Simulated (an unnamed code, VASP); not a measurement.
**One calculation of Ru, two programs**

```xyz
2
Lattice="-2.3425 2.3425 1.3583 2.3425 -2.3425 1.3583 2.3425 2.3425 -1.3583" Properties=species:S:1:pos:R:3 pbc="T T T"
Ru    0.0000    0.0000    0.0000
Ru    0.0000    2.3425    0.6791
```

Alike in both runs: task relaxation of cell and atoms; functional PBEsol; k mesh 18 × 18 × 18; occupations gaussian, width 0.1 eV; no spin polarisation.

|  | VASP | unnamed code |
| --- | --- | --- |
| version | VASP 6.6.1 | unnamed code |
| potentials or method | VASP PAW PBE potentials, release 64 (Ru_pv) | scalar-relativistic, plane waves, PAW |
| plane-wave cutoff (eV) | 600 | 420 |
| valence electrons in the cell | 28 | 32 |

The unnamed code gave:

| Item | Value |
| --- | --- |
| gap on the k mesh at the Fermi level, each at its own relaxed structure (eV) | none |
| relaxed volume (Å³/atom) | 14.94 |
| relaxed length of the cell vector where the two differ most in proportion (Å) | 3.577 |

Problem. Which values does VASP return?

Solution. gap on the k mesh at the Fermi level, each at its own relaxed structure (eV): none; relaxed volume (Å³/atom): 14.95; relaxed length of the cell vector where the two differ most in proportion (Å): 3.578.

VASP's potentials were made for PBE, not for PBEsol. A gap of «none» marks a metal or a gap that the smearing closes. VASP's potentials hold 28 valence electrons a cell and the unnamed code's 32, so a difference there can come from the potentials and not from the codes.
